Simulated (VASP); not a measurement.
Set up this calculation in VASP 6.6.1, as the native input.

```yaml
Task: single point
Functional: PBE
Potentials_or_basis: VASP PAW PBE potentials, release 64 (Al, Au)
Cutoff: 500 eV
k_mesh: 12 × 12 × 12
Occupations: fermi-dirac, width 0.15 eV
Spin: no spin polarisation
Dipole_correction: no
Further_INCAR_settings: ALGO = Normal; EDIFF = 1e-06; NBANDS = 16
```

The structure of Al2Au lies in POSCAR:

```
Al2Au
1.0
    0.0000000000      3.0303061282      3.0303061282
    3.0303061282      0.0000000000      3.0303061282
    3.0303061282      3.0303061282      0.0000000000
Al Au
2 1
Direct
    0.2500000000      0.2500000000      0.2500000000
    0.7500000000      0.7500000000      0.7500000000
    0.0000000000      0.0000000000      0.0000000000
```

The input as run:

INCAR

```
PREC = Accurate
ENCUT = 500
EDIFF = 1E-6
ISMEAR = -1
SIGMA = 0.15
LREAL = F
LASPH = T
NELM = 120
ALGO = Normal
ISIF = 2
LWAVE = F
LCHARG = T
GGA = PE
LELF = T
LVHAR = T
NBANDS = 16
GGA_COMPAT = F
```

KPOINTS

```
Automatic mesh
0
Gamma
  12 12 12
```

Potentials or basis: VASP PAW PBE potentials, release 64 (Al, Au).

Run with:

```sh
$ cat potpaw_PBE.64/Al/POTCAR potpaw_PBE.64/Au/POTCAR > POTCAR
$ mpirun -np 1 vasp_std > vasp.out
```

Results of the run:

| Item | Value |
| --- | --- |
| Pressure | -0.2 GPa |
| Band gap on the k mesh | zero (an odd number of electrons rules out a gap without spin polarisation) |

Caveat: spin-orbit coupling is left out, which moves the levels of the heavy elements.

Wall time 40 s on 1 thread of Intel Xeon 8481C (shared host), peak memory 0.21 GiB.
